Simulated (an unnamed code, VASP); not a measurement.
BaTa3O2 in VASP and in the unnamed code

```
Ba Ta O
1.0
     3.54835    0.00000    0.00000
     0.00000    3.54835    0.00000
     0.00000    0.00000    7.77667
Ba Ta O
1 3 2
Direct
  0.00000 0.00000 0.00000
  0.50000 0.50000 0.00000
  0.00000 0.50000 0.38200
  0.50000 0.00000 0.61800
  0.00000 0.50000 0.73400
  0.50000 0.00000 0.26600
```

Change from the starting cell: species swapped into the Hf2CuSb3 type (P-4m2, No. 115).

Alike in both runs: task relaxation of cell and atoms; functional PBE; k mesh 6 × 6 × 2; occupations gaussian, width 0.1 eV; no spin polarisation.

|  | VASP | unnamed code |
| --- | --- | --- |
| version | VASP 6.6.1 | unnamed code |
| potentials or method | VASP PAW PBE potentials, release 64 (Ba_sv, Ta_pv, O) | scalar-relativistic, plane waves, PAW |
| plane-wave cutoff (eV) | 600 | 420 |
| valence electrons in the cell | 55 | 61 |

The unnamed code gave:

- gap on the k mesh at the Fermi level, each at its own relaxed structure (eV): none
- relaxed volume (Å³/atom): 18.17
- relaxed length of the cell vector where the two differ most in proportion (Å): 5.179

**Question.** Estimate VASP's values.

**Answer.** gap on the k mesh at the Fermi level, each at its own relaxed structure (eV): none; relaxed volume (Å³/atom): 16.63; relaxed length of the cell vector where the two differ most in proportion (Å): 4.075.

A gap of «none» marks a metal or a gap that the smearing closes. One of these differences is far larger than is usual between the two programs; its cause wasn't traced. VASP's potentials hold 55 valence electrons a cell and the unnamed code's 61, so a difference there can come from the potentials and not from the codes.

The k mesh is coarse, so the values compare programs but aren't converged. Spin-orbit coupling is off throughout.

Run times:

|  | VASP | unnamed code |
| --- | --- | --- |
| wall time | not given | 8.3 min |
| run on | 1 core | 1 thread |
| processor | Intel Xeon Platinum 8488C (Sapphire Rapids) | Intel Xeon at 2.5 GHz (Skylake/Cascade Lake) |
| launch command | `mpirun -np 1 vasp_std > vasp.out` | `dft run input.yaml --threads 1 --pin off --max-ram 2560MiB --backend cpu --events-out ev --progress --plain --runs-dir out` |

Each time is that of a single run on a shared host, so it is rough. The unnamed code's time covers its whole relaxation, of 22 steps. The unnamed code was a development build. These times show the scale of the cost.
